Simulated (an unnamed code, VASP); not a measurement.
**Two plane-wave programs on Ga**

```
Ga
1.0
     2.23185   -3.79323    0.00000
     2.23185    3.79323    0.00000
     0.00000    0.00000    4.53464
Ga
4
Direct
  0.84423 0.15577 0.08558
  0.65577 0.34423 0.58558
  0.15577 0.84423 0.91442
  0.34423 0.65577 0.41442
```

Alike in both runs: task single point; functional r2SCAN; k mesh 9 × 9 × 8; occupations fermi-dirac, width 0.1 eV; no spin polarisation.

```csv
,VASP,unnamed code
version,VASP 6.6.1,unnamed code
potentials or method,"VASP PAW PBE potentials, release 64 (Ga_d)","plane waves (500 eV) with PAW, scalar-relativistic"
plane-wave cutoff (eV),520,500
valence electrons in the cell,52,52
```

```tsv
	VASP	unnamed code	unnamed code less VASP
pressure (GPa)	0.2	0.0	-0.15
traceless stress, the component that is largest in VASP (GPa)	0.09	0.04	-0.049
```

VASP's potentials were made for PBE, not for r2SCAN.

How long it took:

- unnamed code: 28 s of wall time on 2 threads of an Arm Neoverse V1, started by `dft run input.yaml --threads 2 --pin off --max-ram 5120MiB --backend cpu --events-out ev --progress --plain --runs-dir out`.

Each time is that of a single run on a shared host, so it is rough. A time includes anything else that the run computed. The unnamed code was a development build.
